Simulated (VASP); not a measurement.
# Al (P6_3/mmc) in VASP: single point with PBE

Aim: the single point of Al with PBE.

Program: VASP 6.6.1. These are calculated values, not measurements. Logs are shortened: lines on timing, memory, paths and dates and some standing lists are left out, and cuts for length are marked.

## 1. The cell of the first run

It takes space group P6_3/mmc (No. 194, hexagonal). Conventional cell: a = 3.242 Å, b = 3.242 Å, c = 9.497 Å, α = 90.00°, β = 90.00°, γ = 120.00°. Within 4.0 Å of Al (site symmetry -3m) lie 12 Al at 3.02 to 3.24 Å. Within 4.0 Å of Al (site symmetry -6m2) lie 12 Al at 3.02 to 3.24 Å.

This isn't the form of Al at room conditions, which is fcc.

## 2. Single point, PBE (Tl replaced by Al, lengths x 0.901, strained)

INCAR

```
PREC = Accurate
ENCUT = 520
EDIFF = 1E-6
ISMEAR = 0
SIGMA = 0.1
LREAL = False
LASPH = True
NELM = 80
ALGO = Normal
ISIF = 2
LWAVE = False
LCHARG = False
GGA = PE
NBANDS = 14
```

KPOINTS

```
regular mesh
0
Gamma
  6 6 2
```

POSCAR

```
Al
1.0
    3.2422321950      0.0000000000      0.0000000000
   -1.6211160975      2.8078554457      0.0000000000
    0.0000000000      0.0000000000      9.4970116098
Al
4
Direct
    0.0000000000      0.0000000000      0.0000000000
    0.3333333300      0.6666666700      0.2500000000
    0.0000000000      0.0000000000      0.5000000000
    0.6666666700      0.3333333300      0.7500000000
```

Potentials or basis: VASP PAW PBE potentials, release 64 (Al).

Run with:

```console
$ cat potpaw_PBE.64/Al/POTCAR > POTCAR
$ mpirun -np 1 vasp_std > vasp.out
```

OUTCAR:

```text
PREC = Accurate
   ENCUT = 520
   EDIFF = 1E-6
   ISMEAR = 0
   LREAL = False
   LASPH = True
   NELM = 80
   ISIF = 2
   GGA = PE

 ion  position               nearest neighbor table
   1  0.000  0.000  0.000-   2 3.02   4 3.02   2 3.02   4 3.02   4 3.02   2 3.02
   2  0.333  0.667  0.250-   1 3.02   3 3.02   1 3.02   3 3.02   1 3.02   3 3.02
   3  0.000  0.000  0.500-   2 3.02   4 3.02   2 3.02   4 3.02   4 3.02   2 3.02
   4  0.667  0.333  0.750-   1 3.02   3 3.02   1 3.02   3 3.02   1 3.02   3 3.02

  LATTYP: Found a hexagonal cell.
 ALAT       =     3.2422321950
 C/A-ratio  =     2.9291583818

  Lattice vectors:

 A1 = (   3.2422321950,   0.0000000000,   0.0000000000)
 A2 = (  -1.6211160975,   2.8078554457,   0.0000000000)
 A3 = (   0.0000000000,   0.0000000000,   9.4970116098)

Analysis of symmetry for initial positions (statically):
=====================================================================
 Subroutine PRICEL returns:
 Original cell was already a primitive cell.

 Routine SETGRP: Setting up the symmetry group for a
 hexagonal supercell.

 Subroutine GETGRP returns: Found 24 space group operations
 (whereof 12 operations were pure point group operations)
 out of a pool of 24 trial point group operations.

The static configuration has the point symmetry D_3d.
 The point group associated with its full space group is D_6h.

Analysis of symmetry for dynamics (positions and initial velocities):
=====================================================================
 Subroutine PRICEL returns:
 Original cell was already a primitive cell.

 Routine SETGRP: Setting up the symmetry group for a
 hexagonal supercell.

 Subroutine GETGRP returns: Found 24 space group operations
 (whereof 12 operations were pure point group operations)
 out of a pool of 24 trial point group operations.

The dynamic configuration has the point symmetry D_3d.
 The point group associated with its full space group is D_6h.

 Subroutine INISYM returns: Found 24 space group operations
 (whereof 12 operations are pure point group operations),
 and found     1 'primitive' translations

----------------------------------------------------------------------------------------

                                     Primitive cell

  volume of cell :      86.4581

  direct lattice vectors                    reciprocal lattice vectors
     3.242232195  0.000000000  0.000000000     0.308429483  0.178071845  0.000000000
    -1.621116098  2.807855446  0.000000000     0.000000000  0.356143690  0.000000000
     0.000000000  0.000000000  9.497011610     0.000000000  0.000000000  0.105296281

  length of vectors
     3.242232195  3.242232195  9.497011610     0.356143690  0.356143690  0.105296281

  position of ions in fractional coordinates (direct lattice)
     0.000000000  0.000000000  0.000000000
     0.333333330  0.666666670  0.250000000
     0.000000000  0.000000000  0.500000000
     0.666666670  0.333333330  0.750000000

  ion indices of the primitive-cell ions
   primitive index   ion index
                 1           1
                 2           2
                 3           3
                 4           4

----------------------------------------------------------------------------------------

 KPOINTS: regular mesh

Automatic generation of k-mesh.
 Grid dimensions read from file:
 generate k-points for:    6    6    2

 Generating k-lattice:

  Cartesian coordinates                     Fractional coordinates (reciprocal lattice)
     0.051404914  0.029678641  0.000000000     0.166666667  0.000000000  0.000000000
     0.000000000  0.059357282  0.000000000     0.000000000  0.166666667  0.000000000
     0.000000000  0.000000000  0.052648140     0.000000000  0.000000000  0.500000000

  Length of vectors
     0.059357282  0.059357282  0.052648140

  Shift w.r.t. Gamma in fractional coordinates (k-lattice)
     0.000000000  0.000000000  0.000000000

 Subroutine IBZKPT returns following result:
 ===========================================

 Found     14 irreducible k-points:

 Following reciprocal coordinates:
            Coordinates               Weight
  0.000000  0.000000  0.000000      1.000000
  0.166667 -0.000000  0.000000      6.000000
  0.333333 -0.000000  0.000000      6.000000
  0.500000 -0.000000  0.000000      3.000000
  0.166667  0.166667  0.000000      6.000000
  0.333333  0.166667  0.000000     12.000000
  0.333333  0.333333  0.000000      2.000000
  0.000000  0.000000  0.500000      1.000000
  0.166667 -0.000000  0.500000      6.000000
  0.333333 -0.000000  0.500000      6.000000
  0.500000 -0.000000  0.500000      3.000000
  0.166667  0.166667  0.500000      6.000000
  0.333333  0.166667  0.500000     12.000000
  0.333333  0.333333  0.500000      2.000000
   k-points           NKPTS =     14   k-points in BZ     NKDIM =     14   number of bands    NBANDS=     14
   number of dos      NEDOS =    301   number of ions     NIONS =      4
   total plane-waves  NPLWV =  41472
   dimension x,y,z NGX =    24 NGY =   24 NGZ =   72
   dimension x,y,z NGXF=    48 NGYF=   48 NGZF=  144
   ions per type =               4
   NGX,Y,Z   is equivalent  to a cutoff of  12.31, 12.31, 12.60 a.u.
   NGXF,Y,Z  is equivalent  to a cutoff of  24.61, 24.61, 25.21 a.u.
 SYSTEM =  unknown system
   PREC   = accura    normal or accurate (medium, high low for compatibility)
   ISTART =      0    job   : 0-new  1-cont  2-samecut
   ICHARG =      2    charge: 1-file 2-atom 10-const
   ISPIN  =      1    spin polarized calculation?
   LNONCOLLINEAR =      F non collinear calculations
   LSORBIT =      F    spin-orbit coupling
   LASPH  =      T    aspherical Exc in radial PAW
   ENCUT  =  520.0 eV  38.22 Ry    6.18 a.u.   6.03  6.03 17.66*2*pi/ulx,y,z
   NELM   =     80;   NELMIN=  2; NELMDL= -5     # of ELM steps
   EDIFF  = 0.1E-05   stopping-criterion for ELM
   LREAL  =      F    real-space projection
   EDIFFG = 0.1E-04   stopping-criterion for IOM
   NSW    =      0    number of steps for IOM
   IBRION =     -1    ionic relax: 0-MD 1-quasi-New 2-CG
   NFREE  =      0    steps in history (QN), initial steepest desc. (CG)
   ISIF   =      2    stress and relaxation
   ISYM   =      2    0-nonsym 1-usesym 2-fastsym
   POTIM  = 0.5000    time-step for ionic-motion
   TEBEG  =    0.0;   TEEND  =   0.0 temperature during run
   PSTRESS=    0.0 pullay stress
   NELECT =      12.0000    total number of electrons
   NUPDOWN=      -1.0000    fix difference up-down
   EMIN   =  10.00;   EMAX   =-10.00  energy-range for DOS
   EFERMI =   0.00;   METHOD = LEGACY
   ISMEAR =     0;   SIGMA  =   0.10  broadening in eV -4-tet -1-fermi 0-gaus
   EFERMI_NEDOS =   21; number of points for ismear=-14 and -15
   IALGO  =     38    algorithm
   IMIX   =      4    mixing-type and parameters
     AMIX     =   0.40;   BMIX     =  1.00
     AMIX_MAG =   1.60;   BMIX_MAG =  1.00
  volume/ion in A,a.u.               =      21.61       145.86
  Fermi-wavevector in a.u.,A,eV,Ry     =   0.847618  1.601765  9.775182  0.718456
  Thomas-Fermi vector in A             =   1.963152
   LORBIT       =      0    0 simple, 1 ext, 2 COOP (PROOUT), +10 PAW based schemes
   GGA     = PE    functional components
   LHFCALC =     F    Hartree Fock is set to
   AEXX    =    0.0000 exact exchange contribution
   IVDW    =     0    specifies the selected vdW correction
   LEPSILON=     F    determine dielectric tensor
   LRPA    =     F    only Hartree local field effects (RPA)
 non-spin polarized calculation
 Gauss-broadening in eV      SIGMA  =   0.10
  energy-cutoff  :      520.00
  volume of cell :       86.46
 maximum number of plane-waves:      2358
   NGX = 13   NGY = 13   NGZ = 35

 number of electron      12.0000001 magnetization

 Free energy of the ion-electron system (eV)
  ---------------------------------------------------
  ext. energy  EPLUGINS =         0.00000000
  ---------------------------------------------------
  free energy    TOTEN  =       -14.00282010 eV

  energy without entropy =      -13.97460425  energy(sigma->0) =      -13.98871217

 E-fermi :   5.7845     XC(G=0):  -9.2494

 val. band max:        5.7806769353   @ k =   0.3333   0.1667   0.0000
 cond. band min:       5.8305218935   @ k =   0.3333  -0.0000   0.0000
 fundamental gap:      0.0498449582
 Fermi energy:         5.7845481981

 k-point     1 :       0.0000    0.0000    0.0000
  band No.  band energies     occupation
      1      -3.9589      2.00000
      2      -2.3411      2.00000
      3      -2.3087      2.00000
      4       2.3781      2.00000
      5       2.5985      2.00000
      6      10.1608      0.00000
      7      10.1884      0.00000
      8      12.6203      0.00000
      9      12.6203      0.00000
     10      13.1403      0.00000
     11      13.1403      0.00000
     12      13.8563      0.00000
     13      13.8563      0.00000
     14      14.7421      0.00000

 k-point     2 :       0.1667   -0.0000    0.0000
  band No.  band energies     occupation
      1      -3.4407      2.00000
      2      -1.8275      2.00000
      3      -1.7961      2.00000
      4       2.8585      2.00000
      5       3.1143      2.00000
      6       8.5296      0.00000
      7      10.0116      0.00000
      8      10.0212      0.00000
      9      10.6205      0.00000
     10      10.6843      0.00000
     11      10.7462      0.00000
     12      12.1730      0.00000
     13      12.1944      0.00000
     14      12.6692      0.00000
[... 173 lines left out ...]
      1       0.0222      2.00000
      2       0.0222      2.00000
      3       2.9444      2.00000
      4       2.9444      2.00000
      5       3.3458      2.00000
      6       3.3458      2.00000
      7       5.9468      0.02177
      8       5.9468      0.02177
      9       6.3738      0.00000
     10       6.3738      0.00000
     11       9.0191      0.00000
     12       9.0191      0.00000
     13       9.6287      0.00000
     14       9.6287      0.00000

 k-point    14 :       0.3333    0.3333    0.5000
  band No.  band energies     occupation
      1       2.2539      2.00000
      2       2.2539      2.00000
      3       2.3720      2.00000
      4       2.3720      2.00000
      5       3.0785      2.00000
      6       3.0785      2.00000
      7       5.3866      2.00000
      8       5.3866      2.00000
      9       5.5919      1.99357
     10       5.5919      1.99357
     11       6.3022      0.00000
     12       6.3022      0.00000
     13      11.4874      0.00000
     14      11.4910      0.00000

------------------------ aborting loop because EDIFF is reached ----------------------------------------

  FORCE on cell =-STRESS in cart. coord.  units (eV):
  Direction    XX          YY          ZZ          XY          YZ          ZX
  --------------------------------------------------------------------------------------
  -------------------------------------------------------------------------------------
  Total       -5.6875061     -5.6875061     -5.8670039      0.0000000      0.0000000      0.0000000
  in kB     -105.3966074   -105.3966074   -108.7229254      0.0000000      0.0000000      0.0000000
  external PRESSURE =    -106.5053801 kB  Pullay stress =       0.0000000 kB

 VOLUME and BASIS-vectors are now :
 -----------------------------------------------------------------------------
  energy-cutoff  :      520.00
  volume of cell :       86.46
      direct lattice vectors                 reciprocal lattice vectors
     3.242232195  0.000000000  0.000000000     0.308429483  0.178071845  0.000000000
    -1.621116098  2.807855446  0.000000000     0.000000000  0.356143690  0.000000000
     0.000000000  0.000000000  9.497011610     0.000000000  0.000000000  0.105296281

 POSITION                                       TOTAL-FORCE (eV/Angst)
 -----------------------------------------------------------------------------------
      0.00000      0.00000      0.00000         0.000000      0.000000     -0.000000
     -0.00000      1.87190      2.37425         0.000000      0.000000     -0.000000
      0.00000      0.00000      4.74851         0.000000      0.000000     -0.000000
      1.62112      0.93595      7.12276        -0.000000      0.000000      0.000000
 -----------------------------------------------------------------------------------
    total drift:                               -0.000000      0.000000     -0.000000

  FREE ENERGIE OF THE ION-ELECTRON SYSTEM (eV)
  ---------------------------------------------------
  free  energy   TOTEN  =       -14.0028200991 eV

  energy  without entropy=      -13.9746042501  energy(sigma->0) =      -13.98871217
```

Wall time 5.5 s (1 thread of Intel Xeon Platinum 8559C (Emerald Rapids), shared host); peak memory 0.18 GiB.

Results:

```yaml
Free_energy: -14.0028 eV
Pressure: -10.7 GPa
Band_gap_on_the_k_mesh: zero (bands 6 and 7 overlap by 6.32 eV)
```

Stress tensor (GPa, compression positive):
```
-10.54   0.00   0.00
  0.00 -10.54   0.00
  0.00   0.00 -10.87
```

Levels at points of the mesh, in eV from the Fermi level:
| k point | band 3 | band 4 | band 5 | band 6 | band 7 | band 8 | band 9 | band 10 |
| --- | --- | --- | --- | --- | --- | --- | --- | --- |
| (0.00, 0.00, 0.00) | -8.09 | -3.41 | -3.19 | 4.38 | 4.40 | 6.84 | 6.84 | 7.36 |
| (0.50, 0.00, 0.00) | -3.74 | -3.59 | -3.38 | -3.31 | 0.72 | 1.28 | 1.34 | 1.37 |
| (0.00, 0.00, 0.50) | -6.09 | -6.09 | 0.22 | 0.22 | 7.10 | 7.10 | 7.10 | 7.10 |
| (0.50, 0.00, 0.50) | -4.46 | -4.46 | -1.80 | -1.80 | -1.29 | -1.29 | 3.50 | 3.50 |

Caveat: the k points lie up to 0.37 Å⁻¹ apart, too coarse for converged energies and pressures of a metal; the cell differs from its parent crystal (Tl replaced by Al, lengths x 0.901, strained).

The gap in the log of VASP goes by the Fermi energy; the results here count the filled bands.